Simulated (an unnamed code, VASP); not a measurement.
MnO2: VASP beside the unnamed code

```
Mn O
1.0
     1.42843    0.82471    4.58393
    -1.42843    0.82471    4.58393
     0.00000   -1.64941    4.58393
Mn O
1 2
Direct
  0.00000 0.00000 0.00000
  0.73564 0.73564 0.73564
  0.26436 0.26436 0.26436
```

Alike in both runs: task relaxation of cell and atoms; functional PBEsol; k mesh 11 × 11 × 11; occupations fermi-dirac, width 0.05 eV; collinear spin; Hubbard terms Mn d U = 4.0 eV.

|  | VASP | unnamed code |
| --- | --- | --- |
| version | VASP 6.6.1 | unnamed code |
| potentials or method | VASP PAW PBE potentials, release 64 (Mn_pv, O) | unnamed-code PAW |
| plane-wave cutoff (eV) | 600 | 420 |
| valence electrons in the cell | 25 | 27 |

```tsv
	VASP	unnamed code	unnamed code less VASP
gap on the k mesh at the Fermi level, each at its own relaxed structure (eV)	1.74	1.81	+0.064
net moment per atom (μB)	1.00	1.00	0.000
size of the moment on the site where the two differ most (μB)	3.20	2.80	-0.393
relaxed volume (Å³/atom)	11.14	11.58	+0.440
relaxed length of the cell vector where the two differ most in proportion (Å)	4.934	5.103	+0.1694
```

VASP's potentials were made for PBE, not for PBEsol. Site moments also hang on the region over which each program counts them. The programs project onto different local orbitals, so the same U acts differently, and such runs can settle in different states. VASP's potentials hold 25 valence electrons a cell and the unnamed code's 27, so a difference there can come from the potentials and not from the codes.

Noted on the unnamed code's run: the magnetic or orbital state may not be the lowest; odd divisions of the mesh miss points on the zone boundary, where band edges often lie, so the gap on the mesh can be too wide; the plane-wave basis is chosen anew once the cell has moved, so the energies of steps on either side of that aren't comparable.

Time and hardware:

- unnamed code: 138 s of wall time on 2 threads of an Arm Neoverse V1, started by `dft run input.yaml --threads 2 --pin off --max-ram 5632MiB --backend cpu --events-out ev --progress --plain --runs-dir out`.

Each run was timed once on a host shared with other jobs, which can slow it. The unnamed code's time covers its whole relaxation, of 16 steps. The unnamed code was a development build.
